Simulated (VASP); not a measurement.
## Ru: single point with PBEsol

The system is Ru.

```
CELL_PARAMETERS angstrom
2.63252 0.00000 0.00000
-1.31626 2.27983 0.00000
0.00000 0.00000 4.17205
ATOMIC_POSITIONS crystal
Ru 0.33333 0.66667 0.25000
Ru 0.66667 0.33333 0.75000
```

* Program: VASP 6.6.1
* Task: single point
* Functional: PBEsol
* Potentials or basis: VASP PAW PBE potentials, release 64 (Ru_pv)
* Cutoff: 520 eV
* k mesh: 18 × 18 × 10
* Occupations: fermi-dirac, width 0.05 eV
* Spin: no spin polarisation
* Dipole correction: no
* k mesh for the DOS: 27 × 27 × 15
* Occupations for the DOS: tetrahedron
* Further INCAR settings: ALGO = Normal; EDIFF = 1e-06; NBANDS = 21

```yaml
Valence_electrons_inside_the_program's_atomic_spheres: Ru 12.85
```

Levels at points of the mesh, in eV from the Fermi level:
```csv
k point,band 10,band 11,band 12,band 13,band 14,band 15,band 16,band 17,band 18,band 19
"(0.00, 0.00, 0.00)",-2.96,-2.77,-2.18,-2.18,-1.57,-1.57,1.32,1.33,1.33,10.17
```

It took 2.6 min on 1 thread of Intel(R) Xeon(R) Platinum 8259CL CPU @ 2.50GHz (Skylake/Cascade Lake) (shared host), peak memory 0.37 GiB.
